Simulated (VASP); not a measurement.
Set up this calculation in VASP 6.6.1, as the native input.

```yaml
Task: single point
Functional: PBE
Potentials_or_basis: VASP PAW PBE potentials, release 64 (Al, As)
Cutoff: 500 eV
k_mesh: 4 × 6 × 6
Occupations: gaussian, width 0.1 eV
Spin: no spin polarisation
Dipole_correction: no
Further_INCAR_settings: ALGO = Normal; EDIFF = 1e-06; NBANDS = 19
```

The structure of Al5As lies in POSCAR:

```
Al5As
1.0
    4.6598199753      0.0000000000      0.0000000000
    0.0000000000      1.4719555714      7.5619601517
    0.0000000000     -1.4719555714      7.5619601517
Al As
5 1
Direct
    0.0000000000      0.0051208329      0.0051208329
    0.0000000000      0.6717992814      0.6717992814
    0.0000000000      0.3417058455      0.3417058455
    0.5000000000      0.5523625669      0.5523625669
    0.5000000000      0.8882050853      0.8882050853
    0.5000000000      0.2074793880      0.2074793880
```

The cell was generated, and may not be a known phase.

One way to write it, as run:

INCAR

```
SYSTEM = Al5As
  ALGO = Normal
  EDIFF = 1E-6
  ENCUT = 500
  GGA = PE
  GGA_COMPAT = .FALSE.
  ISIF = 2
  ISMEAR = 0
  LASPH = .TRUE.
  LCHARG = .FALSE.
  LREAL = .FALSE.
  LWAVE = .FALSE.
  NBANDS = 19
  NELM = 120
  PREC = Accurate
  SIGMA = 0.1
```

KPOINTS

```
k-points
0
G
  4 6 6
  0 0 0
```

Potentials or basis: VASP PAW PBE potentials, release 64 (Al, As).

The run is started by

```console
$ cat potpaw_PBE.64/Al/POTCAR potpaw_PBE.64/As/POTCAR > POTCAR
$ mpirun -np 1 vasp_std > vasp.out
```

Results of the run:

The pressure is 0.1 GPa and the largest force is 0.478 eV/Å. The band gap on the k mesh is zero (bands 10 and 11 overlap by 4.50 eV).

Caveat: the k points lie up to 0.36 Å⁻¹ apart, too coarse for converged energies and pressures of a metal.

Run time: 110 s on 1 thread of Intel(R) Xeon(R) Processor (Emerald Rapids), with other jobs on the host, peak memory 0.33 GiB.
